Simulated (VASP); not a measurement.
# Cd3Hg2O5 (C2) in VASP: single point with PBE

Aim: the single point of Cd3Hg2O5 with PBE.

Everything below comes from runs of VASP 6.6.1. Logs are shortened: lines on timing, memory, paths and dates and some standing lists are left out, and cuts for length are marked.

## Step 1: The cell of the first run

The structure is monoclinic, space group C2 (No. 5). The conventional cell has a = 6.090 Å, b = 3.528 Å, c = 15.208 Å, α = 90.00°, β = 92.49°, γ = 90.00°. Within 3.1 Å of Cd (site symmetry 1) lie 6 O at 2.33 to 2.44 Å. Within 3.1 Å of Cd (site symmetry 2) lie 6 O at 2.33 to 2.34 Å. Hg (site symmetry 1) has 2 O at 1.99 to 2.00 Å within 2.6 Å. Within 3.3 Å of O (site symmetry 2) lie 6 Cd at 2.41 to 2.44 Å and 6 O at 3.19 to 3.20 Å. O (site symmetry 1) has 1 Hg at 2.00 Å and 3 Cd at 2.33 to 2.34 Å within 2.6 Å. O (site symmetry 1) has 1 Hg at 1.99 Å and 3 Cd at 2.33 to 2.34 Å within 2.6 Å.

## Step 2: Single point, PBE

Contents of INCAR:

```
SYSTEM = Cd3Hg2O5
PREC = Accurate ; ENCUT = 600
EDIFF = 1E-6 ; ISMEAR = 0
SIGMA = 0.1 ; LREAL = .False.
LASPH = .True. ; NELM = 120
ALGO = Normal ; ISIF = 2
LWAVE = .False. ; LCHARG = .False.
GGA = PE ; NBANDS = 56
GGA_COMPAT = .False.
```

Contents of KPOINTS:

```
Automatic mesh
0
Gamma
  6 6 2
  0 0 0
```

Contents of POSCAR:

```
Cd3Hg2O5
1.0
    3.0420965196     -1.7638603887      0.1374156442
    3.0420965196      1.7638603887      0.1374156442
   -1.3461365221      0.0000000000     15.1480994185
Cd Hg O
3 2 5
Direct
    0.2582895664      0.4230363794      0.5869168633
   -0.4230363794      0.7417104336      0.4130831367
    0.9098862496      0.0901137504      0.0000000000
    0.2441063578      0.4140579957      0.2067794632
    0.5859420043      0.7558936422      0.7932205368
   -0.0800291609      1.0800291609      0.5000000000
    0.2357630633      1.4005015798      0.3378195462
    1.2504627420     -0.5691170867      0.0759186250
    1.5691170867     -0.2504627420      0.9240813750
   -0.4005015798      0.7642369367      0.6621804538
```

Potentials or basis: VASP PAW PBE potentials, release 64 (Cd, Hg, O).

Launch:

```console
> cat potpaw_PBE.64/Cd/POTCAR potpaw_PBE.64/Hg/POTCAR potpaw_PBE.64/O/POTCAR > POTCAR
> mpirun -np 1 vasp_std > vasp.out
```

OUTCAR:

```text
SYSTEM = Cd3Hg2O5
   PREC = Accurate
   ENCUT = 600
   EDIFF = 1E-6
   ISMEAR = 0
   LREAL = .False.
   LASPH = .True.
   NELM = 120
   ISIF = 2
   GGA = PE

 ion  position               nearest neighbor table
   1  0.258  0.423  0.587-  10 2.33  10 2.34  10 2.34   6 2.41   6 2.43   6 2.44   2 3.33   2 3.33
                             2 3.35   5 3.65   5 3.78   5 3.79
   2  0.577  0.742  0.413-   7 2.33   7 2.34   7 2.34   6 2.41   6 2.43   6 2.44   1 3.33   1 3.33
                             1 3.35   4 3.65   4 3.78   4 3.79
   3  0.910  0.090  0.000-   8 2.33   9 2.33   9 2.34   8 2.34   9 2.34   8 2.34   4 3.65   5 3.65
                             4 3.78   5 3.78   4 3.80   5 3.80
   4  0.244  0.414  0.207-   8 1.99   7 2.00   2 3.65   3 3.65   2 3.78   3 3.78   2 3.79   3 3.80

   5  0.586  0.756  0.793-   9 1.99  10 2.00   1 3.65   3 3.65   1 3.78   3 3.78   1 3.79   3 3.80

   6  0.920  0.080  0.500-   1 2.41   2 2.41   2 2.43   1 2.43   2 2.44   1 2.44
   7  0.236  0.401  0.338-   4 2.00   2 2.33   2 2.34   2 2.34
   8  0.250  0.431  0.076-   4 1.99   3 2.33   3 2.34   3 2.34
   9  0.569  0.750  0.924-   5 1.99   3 2.33   3 2.34   3 2.34
  10  0.599  0.764  0.662-   5 2.00   1 2.33   1 2.34   1 2.34

  LATTYP: Found a base centered monoclinic cell.
 ALAT       =     6.0903971279
 B/A-ratio  =     0.5792267242
 C/A-ratio  =     2.4970118893
 COS(beta)  =    -0.0434778378

  Lattice vectors:

 A1 = (   3.0420965196,  -1.7638603887,   0.1374156442)
 A2 = (   3.0420965196,   1.7638603887,   0.1374156442)
 A3 = (  -1.3461365221,   0.0000000000,  15.1480994185)

Analysis of symmetry for initial positions (statically):
=====================================================================
 Subroutine PRICEL returns:
 Original cell was already a primitive cell.

 Routine SETGRP: Setting up the symmetry group for a
 base centered monoclinic supercell.

 Subroutine GETGRP returns: Found  2 space group operations
 (whereof  2 operations were pure point group operations)
 out of a pool of  4 trial point group operations.

The static configuration has the point symmetry C_2 .

Analysis of symmetry for dynamics (positions and initial velocities):
=====================================================================
 Subroutine PRICEL returns:
 Original cell was already a primitive cell.

 Routine SETGRP: Setting up the symmetry group for a
 base centered monoclinic supercell.

 Subroutine GETGRP returns: Found  2 space group operations
 (whereof  2 operations were pure point group operations)
 out of a pool of  4 trial point group operations.

The dynamic configuration has the point symmetry C_2 .

 Subroutine INISYM returns: Found  2 space group operations
 (whereof  2 operations are pure point group operations),
 and found     1 'primitive' translations

----------------------------------------------------------------------------------------

                                     Primitive cell

  volume of cell :     163.2169

  direct lattice vectors                    reciprocal lattice vectors
     3.042096520 -1.763860389  0.137415644     0.163703204 -0.283469147  0.014547492
     3.042096520  1.763860389  0.137415644     0.163703204  0.283469147  0.014547492
    -1.346136522  0.000000000 15.148099418    -0.002970060  0.000000000  0.065750948

  length of vectors
     3.519152990  3.519152990 15.207794039     0.327666181  0.327666181  0.065817994

  position of ions in fractional coordinates (direct lattice)
     0.258289566  0.423036379  0.586916863
     0.576963621  0.741710434  0.413083137
     0.909886250  0.090113750  1.000000000
     0.244106358  0.414057996  0.206779463
     0.585942004  0.755893642  0.793220537
     0.919970839  0.080029161  0.500000000
     0.235763063  0.400501580  0.337819546
     0.250462742  0.430882913  0.075918625
     0.569117087  0.749537258  0.924081375
     0.599498420  0.764236937  0.662180454

  ion indices of the primitive-cell ions
   primitive index   ion index
                 1           1
                 2           2
                 3           3
                 4           4
                 5           5
                 6           6
                 7           7
                 8           8
                 9           9
                10          10

----------------------------------------------------------------------------------------

 KPOINTS: Automatic mesh

Automatic generation of k-mesh.
 Grid dimensions read from file:
 generate k-points for:    6    6    2

 Generating k-lattice:

  Cartesian coordinates                     Fractional coordinates (reciprocal lattice)
     0.027283867 -0.047244858  0.002424582     0.166666667  0.000000000 -0.000000000
     0.027283867  0.047244858  0.002424582     0.000000000  0.166666667 -0.000000000
    -0.001485030  0.000000000  0.032875474    -0.000000000 -0.000000000  0.500000000

  Length of vectors
     0.054611030  0.054611030  0.032908997

  Shift w.r.t. Gamma in fractional coordinates (k-lattice)
     0.000000000  0.000000000  0.000000000

 Subroutine IBZKPT returns following result:
 ===========================================

 Found     26 irreducible k-points:

 Following reciprocal coordinates:
            Coordinates               Weight
  0.000000  0.000000  0.000000      1.000000
  0.166667 -0.000000  0.000000      4.000000
  0.333333 -0.000000  0.000000      4.000000
  0.500000  0.000000  0.000000      2.000000
  0.166667  0.166667  0.000000      2.000000
  0.333333  0.166667  0.000000      4.000000
[... 16 lines left out ...]
  0.333333  0.333333  0.500000      2.000000
  0.500000  0.333333  0.500000      4.000000
 [... further k-points ...]
   k-points           NKPTS =     26   k-points in BZ     NKDIM =     26   number of bands    NBANDS=     56
   number of dos      NEDOS =    301   number of ions     NIONS =     10
   total plane-waves  NPLWV =  98784
   dimension x,y,z NGX =    28 NGY =   28 NGZ =  126
   dimension x,y,z NGXF=    56 NGYF=   56 NGZF=  252
   ions per type =               3   2   5
   NGX,Y,Z   is equivalent  to a cutoff of  13.23, 13.23, 13.77 a.u.
   NGXF,Y,Z  is equivalent  to a cutoff of  26.45, 26.45, 27.55 a.u.
 SYSTEM =  Cd3Hg2O5
   PREC   = accura    normal or accurate (medium, high low for compatibility)
   ISTART =      0    job   : 0-new  1-cont  2-samecut
   ICHARG =      2    charge: 1-file 2-atom 10-const
   ISPIN  =      1    spin polarized calculation?
   LNONCOLLINEAR =      F non collinear calculations
   LSORBIT =      F    spin-orbit coupling
   LASPH  =      T    aspherical Exc in radial PAW
   ENCUT  =  600.0 eV  44.10 Ry    6.64 a.u.   7.03  7.03 30.37*2*pi/ulx,y,z
   NELM   =    120;   NELMIN=  2; NELMDL= -5     # of ELM steps
   EDIFF  = 0.1E-05   stopping-criterion for ELM
   LREAL  =      F    real-space projection
   EDIFFG = 0.1E-04   stopping-criterion for IOM
   NSW    =      0    number of steps for IOM
   IBRION =     -1    ionic relax: 0-MD 1-quasi-New 2-CG
   NFREE  =      0    steps in history (QN), initial steepest desc. (CG)
   ISIF   =      2    stress and relaxation
   ISYM   =      2    0-nonsym 1-usesym 2-fastsym
   POTIM  = 0.5000    time-step for ionic-motion
   TEBEG  =    0.0;   TEEND  =   0.0 temperature during run
   PSTRESS=    0.0 pullay stress
   NELECT =      90.0000    total number of electrons
   NUPDOWN=      -1.0000    fix difference up-down
   EMIN   =  10.00;   EMAX   =-10.00  energy-range for DOS
   EFERMI =   0.00;   METHOD = LEGACY
   ISMEAR =     0;   SIGMA  =   0.10  broadening in eV -4-tet -1-fermi 0-gaus
   EFERMI_NEDOS =   21; number of points for ismear=-14 and -15
   IALGO  =     38    algorithm
   IMIX   =      4    mixing-type and parameters
     AMIX     =   0.40;   BMIX     =  1.00
     AMIX_MAG =   1.60;   BMIX_MAG =  1.00
  volume/ion in A,a.u.               =      16.32       110.14
  Fermi-wavevector in a.u.,A,eV,Ry     =   1.342458  2.536877 24.520320  1.802193
  Thomas-Fermi vector in A             =   2.470610
   LORBIT       =      0    0 simple, 1 ext, 2 COOP (PROOUT), +10 PAW based schemes
   GGA     = PE    functional components
   LHFCALC =     F    Hartree Fock is set to
   AEXX    =    0.0000 exact exchange contribution
   IVDW    =     0    specifies the selected vdW correction
   LEPSILON=     F    determine dielectric tensor
   LRPA    =     F    only Hartree local field effects (RPA)
 non-spin polarized calculation
 Gauss-broadening in eV      SIGMA  =   0.10
  energy-cutoff  :      600.00
  volume of cell :      163.22
 maximum number of plane-waves:      5468
   NGX = 15   NGY = 15   NGZ = 61

 number of electron      89.9999994 magnetization

 Free energy of the ion-electron system (eV)
  ---------------------------------------------------
  ext. energy  EPLUGINS =         0.00000000
  ---------------------------------------------------
  free energy    TOTEN  =       -34.82496320 eV

  energy without entropy =      -34.82162230  energy(sigma->0) =      -34.82329275

 E-fermi :   1.0689     XC(G=0): -10.3726

 val. band max:        1.0509181954   @ k =   0.0000   0.0000   0.0000
 cond. band min:       1.5332870636   @ k =   0.0000   0.0000   0.5000
 fundamental gap:      0.4823688682
 Fermi energy:         1.0689484029

 k-point     1 :       0.0000    0.0000    0.0000
  band No.  band energies     occupation
      1     -16.6722      2.00000
      2     -16.4544      2.00000
      3     -16.2035      2.00000
      4     -15.8894      2.00000
      5     -15.1910      2.00000
      6      -6.8697      2.00000
[... 48 lines left out ...]
     55      12.4663      0.00000
     56      12.6304      0.00000

 k-point     2 :       0.1667   -0.0000    0.0000
  band No.  band energies     occupation
      1     -16.5980      2.00000
      2     -16.4233      2.00000
      3     -16.1245      2.00000
      4     -15.8805      2.00000
      5     -15.1674      2.00000
      6      -6.8041      2.00000
[... 48 lines left out ...]
     55      10.6830      0.00000
     56      11.0143      0.00000

 k-point     3 :       0.3333   -0.0000    0.0000
  band No.  band energies     occupation
      1     -16.4486      2.00000
      2     -16.3686      2.00000
      3     -15.9661      2.00000
      4     -15.8619      2.00000
      5     -15.1007      2.00000
      6      -6.7172      2.00000
[... 1172 lines left out ...]
 k-point    23 :       0.3333    0.3333    0.5000
  band No.  band energies     occupation
      1     -16.4429      2.00000
      2     -16.3725      2.00000
      3     -15.9566      2.00000
      4     -15.8677      2.00000
      5     -15.0998      2.00000
      6      -6.7125      2.00000
[... 48 lines left out ...]
     55       9.6474      0.00000
     56      10.3754      0.00000

 k-point    24 :       0.5000    0.3333    0.5000
  band No.  band energies     occupation
      1     -16.3723      2.00000
      2     -16.3464      2.00000
      3     -15.8849      2.00000
      4     -15.8523      2.00000
      5     -15.0534      2.00000
      6      -6.6670      2.00000
[... 48 lines left out ...]
     55       8.5042      0.00000
     56       9.3521      0.00000

 [... further k-points ...]

------------------------ aborting loop because EDIFF is reached ----------------------------------------

  FORCE on cell =-STRESS in cart. coord.  units (eV):
  Direction    XX          YY          ZZ          XY          YZ          ZX
  --------------------------------------------------------------------------------------
  -------------------------------------------------------------------------------------
  Total        0.3769115      0.3833580      3.0179493      0.0000000      0.0000000     -0.0552072
  in kB        3.6998556      3.7631360     29.6249309      0.0000000      0.0000000     -0.5419274
  external PRESSURE =      12.3626409 kB  Pullay stress =       0.0000000 kB

 VOLUME and BASIS-vectors are now :
 -----------------------------------------------------------------------------
  energy-cutoff  :      600.00
  volume of cell :      163.22
      direct lattice vectors                 reciprocal lattice vectors
     3.042096520 -1.763860389  0.137415644     0.163703204 -0.283469147  0.014547492
     3.042096520  1.763860389  0.137415644     0.163703204  0.283469147  0.014547492
    -1.346136522  0.000000000 15.148099418    -0.002970060  0.000000000  0.065750948

 POSITION                                       TOTAL-FORCE (eV/Angst)
 -----------------------------------------------------------------------------------
      1.28259      0.29059      8.98430         0.004812     -0.008127      0.000628
      3.45547      0.29059      6.43863        -0.004812     -0.008127     -0.000628
      3.04210     -1.44596      0.13742        -0.000000      0.002827     -0.000000
      1.72385      0.29977      3.22276         0.002157      0.012385      0.013081
      3.01421      0.29977     12.20017        -0.002157      0.012385     -0.013081
      2.36903     -1.48154      7.71147        -0.000000      0.014484      0.000000
      1.48083      0.29058      5.20476        -0.036859     -0.006573      0.221448
      1.97052      0.31824      1.24365         0.038704     -0.006342     -0.233403
      2.76753      0.31824     14.17928        -0.038704     -0.006342      0.233403
      3.25723      0.29058     10.21817         0.036859     -0.006573     -0.221448
 -----------------------------------------------------------------------------------
    total drift:                                0.000000     -0.000555     -0.000000

  FREE ENERGIE OF THE ION-ELECTRON SYSTEM (eV)
  ---------------------------------------------------
  free  energy   TOTEN  =       -34.8249631986 eV

  energy  without entropy=      -34.8216223017  energy(sigma->0) =      -34.82329275
```

Run time: 8.9 min. Hardware: 1 thread of Oxide Virtual Turin-like, shared host; peak memory 0.42 GiB.

Results:

```yaml
Free_energy: -34.8250 eV
Pressure: 1.2 GPa
Largest_force: 0.237 eV/Å
Band_gap_on_the_k_mesh: 0.07 eV (least direct gap 0.16 eV)
```

Forces on the atoms (eV/Å):
```
Cd   0.005 -0.008  0.001
Cd  -0.005 -0.008 -0.001
Cd   0.000  0.003  0.000
Hg   0.002  0.012  0.013
Hg  -0.002  0.012 -0.013
O    0.000  0.014  0.000
O   -0.037 -0.007  0.221
O    0.039 -0.006 -0.233
O   -0.039 -0.006  0.233
O    0.037 -0.007 -0.221
```

Stress tensor (GPa, compression positive):
```
 0.37  0.00 -0.05
 0.00  0.38  0.00
-0.05  0.00  2.96
```

Levels at points of the mesh, in eV from the valence-band top:
| k point | band 43 | band 44 | band 45 | band 46 | band 47 | band 48 |
| --- | --- | --- | --- | --- | --- | --- |
| (0.00, 0.00, 0.00) | -0.22 | -0.10 | -0.08 | 0.07 | 1.76 | 2.37 |
| (0.50, 0.00, 0.00) | -0.61 | -0.28 | -0.09 | 2.02 | 2.21 | 3.60 |
| (0.50, 0.50, 0.00) | -0.57 | -0.29 | -0.11 | 2.08 | 2.18 | 3.68 |
| (0.00, 0.00, 0.50) | -0.37 | -0.04 | -0.02 | 0.56 | 1.02 | 3.12 |
| (0.50, 0.00, 0.50) | -0.64 | -0.46 | 0.00 | 2.10 | 2.14 | 3.39 |
| (0.50, 0.50, 0.50) | -0.61 | -0.48 | -0.01 | 2.11 | 2.17 | 3.47 |

Caveat: the smearing spreads over this small gap; spin-orbit coupling is left out, which moves the levels of the heavy elements.

The gap in the log of VASP goes by the Fermi energy; the results here count the filled bands.